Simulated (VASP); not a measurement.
# In4Sb3As (Pm) in VASP: single point with r2SCAN

Aim: the single point of In4Sb3As with r2SCAN.

Program: VASP 6.6.1. These are calculated values, not measurements. Logs are shortened: lines on timing, memory, paths and dates and some standing lists are left out, and cuts for length are marked.

## (1) The cell of the first run

Symmetry: Pm, No. 6, monoclinic system. The conventional cell has a = 7.481 Å, b = 4.549 Å, c = 7.873 Å, α = 90.00°, β = 90.03°, γ = 90.00°. Within 3.5 Å of As (site symmetry m) lie 4 In at 2.67 to 2.71 Å. Sb (site symmetry m) has 4 In at 2.83 to 2.86 Å within 3.7 Å. Sb (site symmetry m) has 4 In at 2.81 to 2.86 Å within 3.7 Å. Within 3.7 Å of Sb (site symmetry m) lie 4 In at 2.81 to 2.84 Å. Within 3.5 Å of In (site symmetry m) lie 1 As at 2.67 Å and 3 Sb at 2.81 to 2.82 Å. Within 3.7 Å of In (site symmetry m) lie 4 Sb at 2.81 to 2.83 Å. Within 3.6 Å of In (site symmetry m) lie 2 As at 2.71 Å and 2 Sb at 2.86 Å. Within 3.5 Å of In (site symmetry m) lie 1 As at 2.67 Å and 3 Sb at 2.83 to 2.84 Å.

## (2) Single point, r2SCAN

The input, POSCAR:

```
In4Sb3As
1.0
    7.4808511532      0.0000000000     -0.0021923393
    0.0000000000      4.5488979280      0.0000000000
   -0.0023326428      0.0000000000      7.8728205011
As Sb In
1 3 4
Direct
   -0.0027149209      0.0000000000      0.3309913516
    0.0023602366      0.5000000000      0.8342644807
    0.4991195289      0.5000000000      0.1731459527
    0.5033910787      0.0000000000      0.6617947607
    0.3540467250      0.0000000000      0.3336014282
    0.3804984799      0.5000000000      0.8347995214
    0.8808069958      0.5000000000      0.1790711615
    0.8824918761      0.0000000000      0.6523313432
```

The input, INCAR.step1:

```
PREC = Accurate
ENCUT = 520
ISMEAR = -1
SIGMA = 0.02
LREAL = False
LASPH = True
NELM = 60
NBANDS = 46
GGA = PE
ALGO = Normal
EDIFF = 1E-4
LWAVE = True
LCHARG = False
```

The input, INCAR.step2:

```
PREC = Accurate
ENCUT = 520
EDIFF = 1E-7
ISMEAR = -1
SIGMA = 0.02
LREAL = False
LASPH = True
NELM = 60
ALGO = Normal
ISIF = 2
LWAVE = False
LCHARG = False
METAGGA = R2SCAN
LMIXTAU = True
NBANDS = 46
ISTART = 1
```

The input, KPOINTS:

```
regular mesh
0
Gamma
  4 6 4
```

Potentials or basis: VASP PAW PBE potentials, release 64 (As, Sb, In_d).

Run with:

```console
$ cat potpaw_PBE.64/As/POTCAR potpaw_PBE.64/Sb/POTCAR potpaw_PBE.64/In_d/POTCAR > POTCAR
$ cp INCAR.step1 INCAR
$ mpirun -np 1 vasp_std > vasp.out
$ cp INCAR.step2 INCAR
$ mpirun -np 1 vasp_std > vasp.out
```

OUTCAR:

```text
PREC = Accurate
   ENCUT = 520
   EDIFF = 1E-7
   ISMEAR = -1
   LREAL = False
   LASPH = True
   NELM = 60
   ISIF = 2
   METAGGA = R2SCAN
   ISTART = 1

 ion  position               nearest neighbor table
   1  0.997  0.000  0.331-   5 2.67   8 2.67   7 2.71   7 2.71
   2  0.002  0.500  0.834-   6 2.83   8 2.83   8 2.83   7 2.86
   3  0.499  0.500  0.173-   6 2.81   5 2.82   5 2.82   7 2.86
   4  0.503  0.000  0.662-   6 2.81   6 2.81   5 2.81   8 2.84
   5  0.354  0.000  0.334-   1 2.67   4 2.81   3 2.82   3 2.82
   6  0.380  0.500  0.835-   4 2.81   4 2.81   3 2.81   2 2.83
   7  0.881  0.500  0.179-   1 2.71   1 2.71   3 2.86   2 2.86
   8  0.882  0.000  0.652-   1 2.67   2 2.83   2 2.83   4 2.84

  LATTYP: Found a simple monoclinic cell.
 ALAT       =     7.4808514744
 B/A-ratio  =     0.6080722152
 C/A-ratio  =     1.0523963580
 COS(beta)  =    -0.0005893507

  Lattice vectors:

 A1 = (   7.4808511532,   0.0000000000,  -0.0021923393)
 A2 = (   0.0000000000,   4.5488979280,   0.0000000000)
 A3 = (  -0.0023326428,   0.0000000000,   7.8728205011)

Analysis of symmetry for initial positions (statically):
=====================================================================
 Subroutine PRICEL returns:
 Original cell was already a primitive cell.

 Routine SETGRP: Setting up the symmetry group for a
 simple monoclinic supercell.

 Subroutine GETGRP returns: Found  2 space group operations
 (whereof  2 operations were pure point group operations)
 out of a pool of  4 trial point group operations.

The static configuration has the point symmetry C_1h.

Analysis of symmetry for dynamics (positions and initial velocities):
=====================================================================
 Subroutine PRICEL returns:
 Original cell was already a primitive cell.

 Routine SETGRP: Setting up the symmetry group for a
 simple monoclinic supercell.

 Subroutine GETGRP returns: Found  2 space group operations
 (whereof  2 operations were pure point group operations)
 out of a pool of  4 trial point group operations.

The dynamic configuration has the point symmetry C_1h.

 Subroutine INISYM returns: Found  2 space group operations
 (whereof  2 operations are pure point group operations),
 and found     1 'primitive' translations

----------------------------------------------------------------------------------------

                                     Primitive cell

  volume of cell :     267.9091

  direct lattice vectors                    reciprocal lattice vectors
     7.480851153  0.000000000 -0.002192339     0.133674640  0.000000000  0.000039607
     0.000000000  4.548897928  0.000000000     0.000000000  0.219833466  0.000000000
    -0.002332643  0.000000000  7.872820501     0.000037224  0.000000000  0.127019292

  length of vectors
     7.480851474  4.548897928  7.872820847     0.133674646  0.219833466  0.127019298

  position of ions in fractional coordinates (direct lattice)
     0.997285079  0.000000000  0.330991352
     0.002360237  0.500000000  0.834264481
     0.499119529  0.500000000  0.173145953
     0.503391079  0.000000000  0.661794761
     0.354046725  0.000000000  0.333601428
     0.380498480  0.500000000  0.834799521
     0.880806996  0.500000000  0.179071161
     0.882491876  0.000000000  0.652331343

  ion indices of the primitive-cell ions
   primitive index   ion index
                 1           1
                 2           2
                 3           3
                 4           4
                 5           5
                 6           6
                 7           7
                 8           8

----------------------------------------------------------------------------------------

 KPOINTS: regular mesh

Automatic generation of k-mesh.
 Grid dimensions read from file:
 generate k-points for:    4    6    4

 Generating k-lattice:

  Cartesian coordinates                     Fractional coordinates (reciprocal lattice)
     0.033418660  0.000000000  0.000009902     0.250000000  0.000000000 -0.000000000
     0.000000000  0.036638911  0.000000000     0.000000000  0.166666667  0.000000000
     0.000009306  0.000000000  0.031754823     0.000000000  0.000000000  0.250000000

  Length of vectors
     0.033418662  0.036638911  0.031754824

  Shift w.r.t. Gamma in fractional coordinates (k-lattice)
     0.000000000  0.000000000  0.000000000

 Subroutine IBZKPT returns following result:
 ===========================================

 Found     40 irreducible k-points:

 Following reciprocal coordinates:
            Coordinates               Weight
  0.000000  0.000000  0.000000      1.000000
  0.250000  0.000000  0.000000      2.000000
  0.500000  0.000000  0.000000      1.000000
  0.000000  0.166667  0.000000      2.000000
  0.250000  0.166667  0.000000      4.000000
  0.500000  0.166667  0.000000      2.000000
[... 16 lines left out ...]
  0.500000  0.333333  0.250000      4.000000
 -0.250000  0.333333  0.250000      4.000000
 [... further k-points ...]
   k-points           NKPTS =     40   k-points in BZ     NKDIM =     40   number of bands    NBANDS=     46
   number of dos      NEDOS =    301   number of ions     NIONS =      8
   total plane-waves  NPLWV = 120960
   dimension x,y,z NGX =    56 NGY =   36 NGZ =   60
   dimension x,y,z NGXF=   112 NGYF=   72 NGZF=  120
   ions per type =               1   3   4
   NGX,Y,Z   is equivalent  to a cutoff of  12.44, 13.16, 12.67 a.u.
   NGXF,Y,Z  is equivalent  to a cutoff of  24.89, 26.31, 25.34 a.u.
 SYSTEM =  unknown system
   PREC   = accura    normal or accurate (medium, high low for compatibility)
   ISTART =      1    job   : 0-new  1-cont  2-samecut
   ICHARG =      0    charge: 1-file 2-atom 10-const
   ISPIN  =      1    spin polarized calculation?
   LNONCOLLINEAR =      F non collinear calculations
   LSORBIT =      F    spin-orbit coupling
   LASPH  =      T    aspherical Exc in radial PAW
   ENCUT  =  520.0 eV  38.22 Ry    6.18 a.u.  13.91  8.46 14.64*2*pi/ulx,y,z
   NELM   =     60;   NELMIN=  2; NELMDL=  0     # of ELM steps
   EDIFF  = 0.1E-06   stopping-criterion for ELM
   LREAL  =      F    real-space projection
   EDIFFG = 0.1E-05   stopping-criterion for IOM
   NSW    =      0    number of steps for IOM
   IBRION =     -1    ionic relax: 0-MD 1-quasi-New 2-CG
   NFREE  =      0    steps in history (QN), initial steepest desc. (CG)
   ISIF   =      2    stress and relaxation
   ISYM   =      2    0-nonsym 1-usesym 2-fastsym
   POTIM  = 0.5000    time-step for ionic-motion
   TEBEG  =    0.0;   TEEND  =   0.0 temperature during run
   PSTRESS=    0.0 pullay stress
   NELECT =      72.0000    total number of electrons
   NUPDOWN=      -1.0000    fix difference up-down
   EMIN   =  10.00;   EMAX   =-10.00  energy-range for DOS
   EFERMI =   0.00;   METHOD = LEGACY
   ISMEAR =    -1;   SIGMA  =   0.02  broadening in eV -4-tet -1-fermi 0-gaus
   EFERMI_NEDOS =   21; number of points for ismear=-14 and -15
   IALGO  =     38    algorithm
   IMIX   =      4    mixing-type and parameters
     AMIX     =   0.40;   BMIX     =  1.00
     AMIX_MAG =   1.60;   BMIX_MAG =  1.00
  volume/ion in A,a.u.               =      33.49       225.99
  Fermi-wavevector in a.u.,A,eV,Ry     =   1.056468  1.996436 15.185808  1.116125
  Thomas-Fermi vector in A             =   2.191705
   LORBIT       =      0    0 simple, 1 ext, 2 COOP (PROOUT), +10 PAW based schemes
   METAGGA = R2SCAN    functional components
   LHFCALC =     F    Hartree Fock is set to
   AEXX    =    0.0000 exact exchange contribution
   IVDW    =     0    specifies the selected vdW correction
   LEPSILON=     F    determine dielectric tensor
   LRPA    =     F    only Hartree local field effects (RPA)
 non-spin polarized calculation
  energy-cutoff  :      520.00
  volume of cell :      267.91
 maximum number of plane-waves:      7258
   NGX = 27   NGY = 17   NGZ = 29

 number of electron      72.0000002 magnetization

 Free energy of the ion-electron system (eV)
  ---------------------------------------------------
  ext. energy  EPLUGINS =         0.00000000
  ---------------------------------------------------
  free energy    TOTEN  =      -184.15370949 eV

  energy without entropy =     -184.15330536  energy(sigma->0) =     -184.15350743

 E-fermi :   4.5640     XC(G=0):  -9.1816

 val. band max:        4.5340025758   @ k =   0.0000   0.0000   0.0000
 cond. band min:       4.5937661245   @ k =   0.0000   0.0000   0.0000
 fundamental gap:      0.0597635486
 Fermi energy:         4.5640159550

 k-point     1 :       0.0000    0.0000    0.0000
  band No.  band energies     occupation
      1     -10.7184      2.00000
      2     -10.6688      2.00000
      3     -10.6343      2.00000
      4     -10.5820      2.00000
      5     -10.5735      2.00000
      6     -10.5643      2.00000
[... 38 lines left out ...]
     45       8.7262      0.00000
     46       9.3692      0.00000

 k-point     2 :       0.2500    0.0000    0.0000
  band No.  band energies     occupation
      1     -10.7170      2.00000
      2     -10.6682      2.00000
      3     -10.6339      2.00000
      4     -10.5810      2.00000
      5     -10.5741      2.00000
      6     -10.5653      2.00000
[... 38 lines left out ...]
     45       8.3257      0.00000
     46       9.0678      0.00000

 k-point     3 :       0.5000    0.0000    0.0000
  band No.  band energies     occupation
      1     -10.7156      2.00000
      2     -10.6677      2.00000
      3     -10.6336      2.00000
      4     -10.5797      2.00000
      5     -10.5753      2.00000
      6     -10.5658      2.00000
[... 1018 lines left out ...]
     45       9.2646      0.00000
     46       9.5015      0.00000

 k-point    24 :      -0.2500    0.3333    0.2500
  band No.  band energies     occupation
      1     -10.7284      2.00000
      2     -10.6706      2.00000
      3     -10.6394      2.00000
      4     -10.5749      2.00000
      5     -10.5680      2.00000
      6     -10.5603      2.00000
[... 38 lines left out ...]
     45       9.1429      0.00000
     46       9.3279      0.00000

 [... further k-points ...]

------------------------ aborting loop because EDIFF is reached ----------------------------------------

  FORCE on cell =-STRESS in cart. coord.  units (eV):
  Direction    XX          YY          ZZ          XY          YZ          ZX
  --------------------------------------------------------------------------------------
  -------------------------------------------------------------------------------------
  Total        0.0017976     -0.0113552     -0.0026242      0.0000000      0.0000000     -0.0009912
  in kB        0.0107502     -0.0679073     -0.0156933      0.0000000      0.0000000     -0.0059278
  external PRESSURE =      -0.0242835 kB  Pullay stress =       0.0000000 kB

 VOLUME and BASIS-vectors are now :
 -----------------------------------------------------------------------------
  energy-cutoff  :      520.00
  volume of cell :      267.91
      direct lattice vectors                 reciprocal lattice vectors
     7.480851153  0.000000000 -0.002192339     0.133674640  0.000000000  0.000039607
     0.000000000  4.548897928  0.000000000     0.000000000  0.219833466  0.000000000
    -0.002332643  0.000000000  7.872820501     0.000037224  0.000000000  0.127019292

 POSITION                                       TOTAL-FORCE (eV/Angst)
 -----------------------------------------------------------------------------------
      7.45977      0.00000      2.60365         0.000534      0.000000      0.000597
      0.01571      2.27445      6.56801         0.000146      0.000000     -0.000511
      3.73344      2.27445      1.36205        -0.000974      0.000000      0.000693
      3.76425      0.00000      5.20909        -0.000627      0.000000     -0.000659
      2.64779      0.00000      2.62561        -0.000873      0.000000      0.000101
      2.84451      2.27445      6.57139        -0.000162      0.000000      0.000123
      6.58877      2.27445      1.40786         0.001571      0.000000      0.001217
      6.60027      0.00000      5.13375         0.000386      0.000000     -0.001561
 -----------------------------------------------------------------------------------
    total drift:                                0.000165      0.000000     -0.000330

  FREE ENERGIE OF THE ION-ELECTRON SYSTEM (eV)
  ---------------------------------------------------
  free  energy   TOTEN  =      -184.1537094881 eV

  energy  without entropy=     -184.1533053645  energy(sigma->0) =     -184.15350743
```

Wall time 61 min (1 thread of Oxide Virtual Turin-like, shared host); peak memory 0.62 GiB.

What came out:

```yaml
Free_energy: -184.1537 eV
Pressure: 0.0 GPa
Band_gap_on_the_k_mesh: 0.06 eV
```

Levels at points of the mesh, in eV from the valence-band top:
```
           k point  band 32  band 33  band 34  band 35  band 36  band 37  band 38  band 39  band 40  band 41
(0.00, 0.00, 0.00)    -1.14    -0.88    -0.24    -0.19     0.00     0.06     0.79     1.44     2.03     3.24
(0.50, 0.00, 0.00)    -1.64    -0.84    -0.72    -0.42    -0.41     0.69     1.32     1.36     1.51     2.81
(0.00, 0.50, 0.00)    -3.08    -1.97    -1.91    -1.84    -1.72     2.67     2.71     2.99     3.15     3.57
(0.50, 0.50, 0.00)    -2.56    -2.00    -1.63    -1.56    -1.50     1.84     2.05     2.07     2.22     3.95
(0.00, 0.00, 0.50)    -1.63    -1.03    -0.77    -0.71    -0.38     1.24     1.69     1.90     2.19     3.57
(0.50, 0.00, 0.50)    -1.86    -1.86    -1.14    -1.12    -1.08     1.45     1.97     2.04     2.10     3.39
(0.00, 0.50, 0.50)    -2.29    -2.00    -1.90    -1.07    -1.01     1.36     1.39     1.96     2.02     3.43
(0.50, 0.50, 0.50)    -1.78    -1.75    -1.72    -1.67    -1.59     1.09     1.25     1.32     1.32     2.73
```

Caveat: semilocal functionals underestimate gaps, and a narrow one can read as zero; the PAW data sets were made with another functional, which shifts forces and pressure a little; spin-orbit coupling is left out, which moves the levels of the heavy elements. A k mesh can miss the band edges.
